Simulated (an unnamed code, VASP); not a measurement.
**Ag in VASP and in the unnamed code**

```
Ag
1.0
     0.00000    2.09418    2.09418
     2.09418    0.00000    2.09418
     2.09418    2.09418    0.00000
Ag
1
Cartesian
  0.0000 0.0000 0.0000
```

Change from the starting cell: strain +0.025 along x and y, +0.025 along z, atoms carried along.

Alike in both runs: task single point; functional PBE; k mesh 20 × 20 × 20; occupations gaussian, width 0.15 eV; no spin polarisation.

|  | VASP | unnamed code |
| --- | --- | --- |
| version | VASP 6.6.1 | unnamed code |
| potentials or method | VASP PAW PBE potentials, release 64 (Ag) | scalar-relativistic, plane waves, PAW |
| plane-wave cutoff (eV) | 520 | 420 |
| valence electrons in the cell | 11 | 19 |

```tsv
	VASP	unnamed code	unnamed code less VASP
gap on the k mesh at the Fermi level (eV)	none	none	-
pressure (GPa)	-2.5	-2.5	+0.04
```

A gap of «none» marks a metal or a gap that the smearing closes. VASP's potentials hold 11 valence electrons a cell and the unnamed code's 19, so a difference there can come from the potentials and not from the codes.

How long it took:

- unnamed code: 3.6 s of wall time on 1 thread of an Arm Neoverse V1, started by `dft run input.yaml --threads 1 --pin off --max-ram 2560MiB --backend cpu --events-out ev --progress --plain --runs-dir out`.

Each time is that of a single run on a shared host, so it is rough. A time includes anything else that the run computed. The unnamed code was a development build.
